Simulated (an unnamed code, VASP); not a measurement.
# ZnRuC6N6 in VASP and in the unnamed code

Contents of INCAR:

```
ALGO     = Normal         # electronic algorithm
EDIFF    = 1E-6           # SCF threshold, eV
EDIFFG   = -0.04          # ionic threshold
ENCUT    = 600            # plane-wave cutoff, eV
GGA      = PE             # functional
IBRION   = 2              # ionic algorithm
ISIF     = 3              # what is computed and relaxed
ISMEAR   = 0              # smearing method
ISPIN    = 2              # spin polarisation
KPAR     = 4            
LASPH    = T              # aspherical terms in the spheres
LCHARG   = F              # write CHGCAR
LMAXMIX  = 4              # l up to which the mixer works
LORBIT   = 11             # projections on sites
LREAL    = F              # projectors in reciprocal space
LWAVE    = F              # write WAVECAR
MAGMOM   = 0 1 0 0 0 0 0 0 0 0 0 0 0 0 # initial moments
NELM     = 150            # most SCF steps
NSW      = 90             # ionic steps
PREC     = Accurate       # precision mode
SIGMA    = 0.1            # smearing width, eV
```

KPOINTS

```
k-points
0
Gamma
  4 4 4
```

The input POSCAR:

```
ZnRuC6N6
1.0
    0.0000000000      5.0720000000      5.0720000000
    5.0720000000      0.0000000000      5.0720000000
    5.0720000000      5.0720000000      0.0000000000
Zn Ru C N
1 1 6 6
Direct
    0.0000000000      0.0000000000      0.0000000000
    0.5000000000      0.5000000000      0.5000000000
    0.8110212900      0.1889787100      0.1889787100
    0.1889787100      0.8110212900      0.1889787100
    0.1889787100      0.1889787100      0.8110212900
    0.1889787100      0.8110212900      0.8110212900
    0.8110212900      0.1889787100      0.8110212900
    0.8110212900      0.8110212900      0.1889787100
    0.6956821800      0.3043178200      0.3043178200
    0.3043178200      0.6956821800      0.3043178200
    0.3043178200      0.3043178200      0.6956821800
    0.3043178200      0.6956821800      0.6956821800
    0.6956821800      0.3043178200      0.6956821800
    0.6956821800      0.6956821800      0.3043178200
```

Input for the unnamed code:

```yaml
crystal:
  lattice:
    - [0.0, 5.072, 5.072]
    - [5.072, 0.0, 5.072]
    - [5.072, 5.072, 0.0]
  atoms:
    - { symbol: Zn, position: [0.0, 0.0, 0.0] }
    - { symbol: Ru, position: [0.5, 0.5, 0.5], spin: 1.0 }
    - { symbol: C, position: [0.81102129, 0.18897871, 0.18897871] }
    - { symbol: C, position: [0.18897871, 0.81102129, 0.18897871] }
    - { symbol: C, position: [0.18897871, 0.18897871, 0.81102129] }
    - { symbol: C, position: [0.18897871, 0.81102129, 0.81102129] }
    - { symbol: C, position: [0.81102129, 0.18897871, 0.81102129] }
    - { symbol: C, position: [0.81102129, 0.81102129, 0.18897871] }
    - { symbol: "N", position: [0.69568218, 0.30431782, 0.30431782] }
    - { symbol: "N", position: [0.30431782, 0.69568218, 0.30431782] }
    - { symbol: "N", position: [0.30431782, 0.30431782, 0.69568218] }
    - { symbol: "N", position: [0.30431782, 0.69568218, 0.69568218] }
    - { symbol: "N", position: [0.69568218, 0.30431782, 0.69568218] }
    - { symbol: "N", position: [0.69568218, 0.69568218, 0.30431782] }
basis:
  ecutwfc: 420
kpoints:
  mp_grid: { grid: [4, 4, 4] }
hamiltonian:
  xc: pbe
scf:
  occupations: { method: gaussian, width: 0.1 }
  lower_state_search: "off"
output:
  forces: true
  stress: true
  eigenvalues: true
  populations: true
magnetization:
  spin_polarized: true
relax:
  adjacent_minimum: "off"
  f_tol: 0.04
  max_steps: 70
  cell: { stress_tol: 0.4 }
```

Alike in both runs: task relaxation of cell and atoms; functional PBE; k mesh 4 × 4 × 4; occupations gaussian, width 0.1 eV; collinear spin.

|  | VASP | unnamed code |
| --- | --- | --- |
| version | VASP 6.6.1 | unnamed code |
| potentials or method | VASP PAW PBE potentials, release 64 (Zn, Ru_pv, C, N), cutoff 600 eV | scalar-relativistic, plane waves, PAW |
| valence electrons in the cell | 80 | 82 |

The unnamed code gave:

* gap on the k mesh at the Fermi level, each at its own relaxed structure (eV): none
* net moment per atom (μB): 0.14
* size of the moment on the site where the two differ most (μB): 0.90
* relaxed volume (Å³/atom): 22.02
* relaxed cell length with the largest relative difference (Å): 7.582

Task: What did VASP give for the same quantities?

Result: gap on the k mesh at the Fermi level, each at its own relaxed structure (eV): none; net moment per atom (μB): 0.14; size of the moment on the site where the two differ most (μB): 1.20; relaxed volume (Å³/atom): 22.06; relaxed cell length with the largest relative difference (Å): 7.588.

Site moments also hang on the region over which each program counts them. A gap of «none» marks a metal or a gap that the smearing closes. VASP's potentials hold 80 valence electrons a cell and the unnamed code's 82, so a difference there can come from the potentials and not from the codes.

Noted on VASP's run: the standard files for N, O and F lose accuracy on very short bonds; the volume moved by over 15 %.

Cost of the runs:

- unnamed code: 69 s of wall time on 1 thread of an AMD EPYC 9R45 (Zen 5), started by `dft run input.yaml --threads 1 --pin off --max-ram 2560MiB --backend cpu --events-out ev --progress --plain --runs-dir out`.

Each run was timed once on a host shared with other jobs, which can slow it. The unnamed code's time covers its whole relaxation, of 9 steps. The unnamed code was a development build.
